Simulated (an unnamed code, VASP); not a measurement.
# Au: VASP beside the unnamed code

The input POSCAR:

```
Au
1.0
    1.3885429198     -2.5147010887      0.0000000000
    1.3885429198      2.5147010887      0.0000000000
    0.0000000000      0.0000000000      5.0549454020
Au
2
Direct
    0.6653279700      0.3346720300      0.2500000000
    0.3346720300      0.6653279700      0.7500000000
```

File INCAR.step1:

```
  PREC = Accurate
  ENCUT = 520
  ISMEAR = 0
  SIGMA = 0.15
  LREAL = F
  LASPH = T
  NELM = 80
  NBANDS = 18
  GGA = PE
  ALGO = Normal
  EDIFF = 1E-4
  LWAVE = T
  LCHARG = F
```

INCAR.step2

```
  PREC = Accurate
  ENCUT = 520
  EDIFF = 1E-6
  ISMEAR = 0
  SIGMA = 0.15
  LREAL = F
  LASPH = T
  NELM = 80
  ALGO = Normal
  ISIF = 2
  LWAVE = F
  LCHARG = F
  METAGGA = R2SCAN
  LMIXTAU = T
  NBANDS = 18
  ISTART = 1
```

Contents of KPOINTS:

```
Automatic mesh
0
Gamma
  22 22 12
```

Input for the unnamed code:

```yaml
crystal:
  lattice:
    - [1.3885429198, -2.5147010887, 0.0]
    - [1.3885429198, 2.5147010887, 0.0]
    - [0.0, 0.0, 5.054945402]
  atoms:
    - { symbol: Au, position: [0.66532797, 0.33467203, 0.25] }
    - { symbol: Au, position: [0.33467203, 0.66532797, 0.75] }
basis:
  ecutwfc: 500
kpoints:
  mp_grid: { grid: [22, 22, 12] }
hamiltonian:
  xc: r2scan
scf:
  occupations: { method: gaussian, width: 0.15 }
output:
  forces: true
  stress: true
  eigenvalues: true
```

Alike in both runs: task single point; functional r2SCAN; k mesh 22 × 22 × 12; occupations gaussian, width 0.15 eV; no spin polarisation.

|  | VASP | unnamed code |
| --- | --- | --- |
| version | VASP 6.6.1 | unnamed code |
| potentials or method | VASP PAW PBE potentials, release 64 (Au) | scalar-relativistic, plane waves, PAW |
| plane-wave cutoff (eV) | 520 | 500 |
| valence electrons in the cell | 22 | 38 |

VASP gave:

```
gap on the k mesh at the Fermi level (eV)                     : none
pressure (GPa)                                                : 0.9
traceless stress, the component that is largest in VASP (GPa) : 4.06
```

What did the unnamed code give for the same quantities?

gap on the k mesh at the Fermi level (eV): none; pressure (GPa): 0.6; traceless stress, the component that is largest in VASP (GPa): 3.96.

VASP's potentials were made for PBE, not for r2SCAN. A gap of «none» marks a metal or a gap that the smearing closes. The functional is the same, so the differences come from potentials, cutoffs and numerics. VASP's potentials hold 22 valence electrons a cell and the unnamed code's 38, so a difference there can come from the potentials and not from the codes.

Neither program's run includes spin-orbit coupling.

Time and hardware:

|  | VASP | unnamed code |
| --- | --- | --- |
| wall time | not given | 32 s |
| run on | 1 core | 1 thread |
| processor | Intel Xeon 6975P-C (Granite Rapids) | Intel Xeon 6975P-C (Granite Rapids) |
| launch command | `mpirun -np 1 vasp_std > vasp.out` | `dft run input.yaml --threads 1 --pin off --max-ram 2560MiB --backend cpu --events-out ev --progress --plain --runs-dir out` |

Each time is that of a single run on a host shared with other jobs, which can slow it. A run may also have computed things that aren't shown. The unnamed code was a development build.
